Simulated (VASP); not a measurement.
Wanted: the native input for a VASP 6.6.1 run.

```yaml
Task: single point
Functional: BLYP
Potentials_or_basis: VASP PAW PBE potentials, release 64 (Ag)
Cutoff: 500 eV
k_mesh: 13 × 13 × 12
Occupations: fermi-dirac, width 0.1 eV
Spin: no spin polarisation
Dipole_correction: no
Further_INCAR_settings: ALGO = Normal; EDIFF = 1e-06; NBANDS = 18
```

The structure of Ag lies in POSCAR:

```
Ag
1.0
   -3.1514376596      3.5827026910      1.4445590369
    3.5827026910     -3.1514376596      1.4445590369
    2.0687306111      2.0687306111     -0.6546963419
Ag
2
Direct
    0.0090746127      0.9909253873      1.0000000000
    0.7409253873      0.2590746127      0.5000000000
```

The input as run:

INCAR

```
PREC = Accurate
ENCUT = 500
EDIFF = 1E-6
ISMEAR = -1
SIGMA = 0.1
LREAL = F
LASPH = T
NELM = 120
ALGO = Normal
ISIF = 2
LWAVE = F
LCHARG = T
GGA = B5
ALDAX = 1.0
AGGAX = 1.0
AGGAC = 1.0
ALDAC = 0.0
LELF = T
LVHAR = T
NBANDS = 18
GGA_COMPAT = F
```

KPOINTS

```
regular mesh
0
Gamma
  13 13 12
```

Potentials or basis: VASP PAW PBE potentials, release 64 (Ag).

Command:

```sh
$ cat potpaw_PBE.64/Ag/POTCAR > POTCAR
$ mpirun -np 1 vasp_std > vasp.out
```

It gave:

| Quantity | Value |
| --- | --- |
| Pressure | -2.0 GPa |
| Largest force | 0.027 eV/Å |
| Band gap on the k mesh | zero (bands 11 and 12 overlap by 6.31 eV) |

Caveat: the PAW data sets were made with another functional, which shifts forces and pressure a little.

Run time: 4.3 min on 1 thread of Oxide Virtual Turin-like Processor, with other jobs on the host, peak memory 0.39 GiB.
